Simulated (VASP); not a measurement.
Al6O: single point with PBE

Al6O:

```
Al O
1.0
     2.77224    1.60056    4.50820
    -2.77224    1.60056    4.50820
     0.00000   -3.20111    4.50820
Al O
6 1
Direct
  0.00000 0.00000 0.50000
  0.50000 0.00000 0.00000
  0.00000 0.50000 0.00000
  0.50000 0.50000 0.00000
  0.00000 0.50000 0.50000
  0.50000 0.00000 0.50000
  0.00000 0.00000 0.00000
```

The cell was generated, and may not be a known phase.

| Item | Value |
| --- | --- |
| Program | VASP 6.6.1 |
| Task | single point |
| Functional | PBE |
| Potentials or basis | VASP PAW PBE potentials, release 64 (Al, O) |
| Cutoff | 600 eV |
| k mesh | 4 × 4 × 4 |
| Occupations | gaussian, width 0.2 eV |
| Spin | no spin polarisation |
| Dipole correction | no |
| Further INCAR settings | ALGO = Normal; EDIFF = 1e-06; NBANDS = 21 |

The pressure is 0.0 GPa. The band gap on the k mesh is zero (bands 12 and 13 overlap by 0.97 eV).

Stress tensor (GPa, compression positive):
```
-0.10  0.00  0.00
 0.00 -0.10  0.00
 0.00  0.00  0.12
```

Levels at points of the mesh, in eV from the Fermi level:
```
           k point  band 10  band 11  band 12  band 13  band 14  band 15
(0.00, 0.00, 0.00)    -1.78    -1.78    -1.75    -0.21    -0.21     1.00
(0.50, 0.00, 0.00)    -2.49    -1.42    -1.38     0.78     0.83     2.11
(0.50, 0.50, 0.00)    -2.27    -0.08    -0.05     1.58     1.92     2.28
(0.50, 0.50, 0.50)    -2.48    -1.40    -1.40     0.81     0.81     2.12
```

It used 63 s of CPU time on 1 thread of Intel Xeon 8481C, with other jobs on the host.
